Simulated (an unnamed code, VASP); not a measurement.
# Two plane-wave programs on Zn

```
Zn
1.0
     2.57086    0.00000    0.00000
    -1.28543    2.22643    0.00000
     0.00000    0.00000    6.10269
Zn
2
Direct
  0.00000 0.00000 0.24994
  0.00000 0.00000 0.75006
```

Alike in both runs: functional PBE; k mesh 12 × 12 × 4; occupations gaussian, width 0.1 eV; no spin polarisation.

The unnamed code relaxed the structure, and its values are those at the end. VASP's run is a single point on that final structure, the one shown.

```csv
,VASP,unnamed code
version,VASP 6.6.1,unnamed code
potentials or method,"VASP PAW PBE potentials, release 64 (Zn)","scalar-relativistic, plane waves, PAW"
plane-wave cutoff (eV),520,420
valence electrons in the cell,24,24
```

The unnamed code gave:

```
gap on the k mesh at the Fermi level (eV) : none
pressure (GPa)                            : 0.0
```

Problem. What did VASP give for the same quantities?

Solution. gap on the k mesh at the Fermi level (eV): none; pressure (GPa): 0.4.

A gap of «none» marks a metal or a gap that the smearing closes.

How long it took:

- unnamed code: 19 s of wall time on 1 thread of an Arm Neoverse V1, started by `dft run input.yaml --threads 1 --pin off --max-ram 2560MiB --backend cpu --events-out ev --progress --plain --runs-dir out`.

Each run was timed once on a host shared with other jobs, which can slow it. The unnamed code's time covers its whole relaxation, of 10 steps. The unnamed code was a development build.
